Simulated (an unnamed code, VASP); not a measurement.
# Cd in VASP and in the unnamed code

The input INCAR:

```
SYSTEM = Cd
  PREC = Accurate
  ENCUT = 520
  EDIFF = 1E-6
  ISMEAR = -1
  SIGMA = 0.1
  LREAL = .FALSE.
  LASPH = .TRUE.
  NELM = 80
  ALGO = Normal
  ISIF = 2
  LWAVE = .FALSE.
  LCHARG = .FALSE.
  GGA = PE
  NBANDS = 19
```

File KPOINTS:

```
regular mesh
0
G
  20 20 9
  0 0 0
```

File POSCAR:

```
Cd
1.0
    3.0786855364      0.0000000000      0.0000000000
   -1.5393427682      2.6662198848      0.0000000000
    0.0000000000      0.0000000000      6.0801515123
Cd
2
Direct
    0.3333333333      0.6666666667      0.2500000000
    0.6666666667      0.3333333333      0.7500000000
```

Input for the unnamed code:

```yaml
crystal:
  lattice:
    - [3.0786855364, 0.0, 0.0]
    - [-1.5393427682, 2.6662198848, 0.0]
    - [0.0, 0.0, 6.0801515123]
  atoms:
    - { symbol: Cd, position: [0.3333333333, 0.6666666667, 0.25] }
    - { symbol: Cd, position: [0.6666666667, 0.3333333333, 0.75] }
hamiltonian:
  xc: pbe
  pseudopotentials:
    kind: paw
    paw:
      Cd: "pseudopotentials/Cd.paw"
basis:
  ecutwfc: 420
  fft_grid_basis: typed
kpoints:
  mp_grid: { grid: [20, 20, 9], shift: [0, 0, 0] }
magnetization:
  spin_polarized: false
scf:
  occupations: { method: fermi_dirac, width: 0.1 }
output:
  stress: true
```

Alike in both runs: task single point; functional PBE; k mesh 20 × 20 × 9; occupations fermi-dirac, width 0.1 eV; no spin polarisation.

|  | VASP | unnamed code |
| --- | --- | --- |
| version | VASP 6.6.1 | unnamed code |
| potentials or method | VASP PAW PBE potentials, release 64 (Cd) | plane waves (420 eV) with PAW, scalar-relativistic |
| plane-wave cutoff (eV) | 520 | 420 |
| valence electrons in the cell | 24 | 40 |

VASP gave:

* pressure (GPa): -2.4
* traceless stress, the component that is largest in VASP (GPa): 0.41

Task: Estimate the unnamed code's values.

Result: Pressure (GPa): -2.6; traceless stress, the component that is largest in VASP (GPa): 0.51.

VASP's potentials hold 24 valence electrons a cell and the unnamed code's 40, so a difference there can come from the potentials and not from the codes.
